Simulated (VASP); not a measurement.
# GaN: single point with r2SCAN

The system is GaN.

```
CELL_PARAMETERS angstrom
-0.48738 2.03354 2.03354
2.03354 -0.48738 2.03354
2.03354 2.03354 -0.48738
ATOMIC_POSITIONS crystal
Ga 0.00000 0.00000 0.00000
N 0.75000 0.75000 0.75000
```

This cell differs from its parent crystal: ratio of the length along [111] to the lengths across it x 0.71, volume and fractional coordinates fixed.

```yaml
Program: VASP 6.6.1
Task: single point
Functional: r2SCAN
Potentials_or_basis: VASP PAW PBE potentials, release 64 (Ga_d, N)
Cutoff: 520 eV
k_mesh: 12 × 12 × 12
Occupations: gaussian, width 0.05 eV
Spin: no spin polarisation
```

```json
{"Pressure": "41.6 GPa", "Largest force": "12.266 eV/Å", "Band gap on the k mesh": "0.71 eV, direct"}
```

Forces in eV/Å, atoms in the order of the input:
```
Ga   7.082  7.082  7.082
N   -7.082 -7.082 -7.082
```

Stress tensor (GPa, compression positive):
```
41.65 64.78 64.78
64.78 41.65 64.78
64.78 64.78 41.65
```

Levels at points of the mesh, in eV from the valence-band top:
| k point | band 7 | band 8 | band 9 | band 10 | band 11 | band 12 |
| --- | --- | --- | --- | --- | --- | --- |
| (0.00, 0.00, 0.00) | -0.30 | -0.30 | 0.00 | 0.71 | 8.70 | 8.70 |
| (0.50, 0.00, 0.00) | -7.47 | -0.44 | -0.35 | 4.86 | 8.11 | 10.46 |
| (0.50, 0.50, 0.00) | -6.12 | -4.38 | -0.98 | 2.43 | 8.84 | 11.74 |
| (0.50, 0.50, 0.50) | -6.12 | -2.70 | -2.70 | 2.91 | 7.82 | 7.82 |

Run time: 120 s on 1 thread of Intel(R) Xeon(R) Platinum 8488C (Sapphire Rapids) (shared host), peak memory 0.19 GiB.

Caveat: the PAW data sets were made with another functional, which shifts forces and pressure a little.
